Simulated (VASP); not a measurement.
SiO2:

```
Si O
1.0
     5.02082    0.00000    0.00000
    -2.51041    4.34816    0.00000
     0.00000    0.00000   11.01855
Si O
6 12
Direct
  0.00000 0.47647 0.16667
  0.52353 0.52353 0.00000
  0.47647 0.00000 0.33333
  0.00000 0.47647 0.66667
  0.52353 0.52353 0.50000
  0.47647 0.00000 0.83333
  0.15858 0.74414 0.26943
  0.58556 0.84142 0.43609
  0.25586 0.41444 0.10276
  0.41444 0.25586 0.39724
  0.84142 0.58556 0.06391
  0.74414 0.15858 0.23057
  0.15858 0.74414 0.76943
  0.58556 0.84142 0.93609
  0.25586 0.41444 0.60276
  0.41444 0.25586 0.89724
  0.84142 0.58556 0.56391
  0.74414 0.15858 0.73057
```

Base run:

- Program: VASP 6.6.1
- Functional: PBE
- Potentials or basis: VASP PAW PBE potentials, release 64 (Si, O)
- Cutoff: 600 eV
- k mesh: 4 × 4 × 2, shifted
- Occupations: fermi-dirac, width 0.01 eV
- Spin: no spin polarisation

Its results: band gap on the k mesh 6.09 eV; pressure -0.2 GPa; largest force 0.018 eV/Å.

The run is repeated on the same cell with these changes: k mesh from 4 × 4 × 2, shifted to 2 × 2 × 1, through Γ; further incar settings from ALGO = Normal; EDIFF = 1e-06; NBANDS = 63; ISYM = 0 to ALGO = Normal; EDIFF = 1e-06; NBANDS = 63. What comes out?

Band gap on the k mesh 5.69 eV; pressure -0.2 GPa; largest force 0.013 eV/Å.

Caveats: some runs use coarse meshes; a shifted mesh leaves out Γ, where band edges can lie (at least some runs); an odd mesh through Γ misses points on the zone boundary, where band edges can lie (at least some runs).

Run times: of two timed runs behind this (PBE single point; inputs of 18 atoms), the shorter needed 2.1 min of wall time and the longer 29 min, on one MPI rank of Intel Xeon 8259CL. Launch command: `mpirun -np 1 vasp_std > vasp.out`. The hosts were shared, so the times are rough.
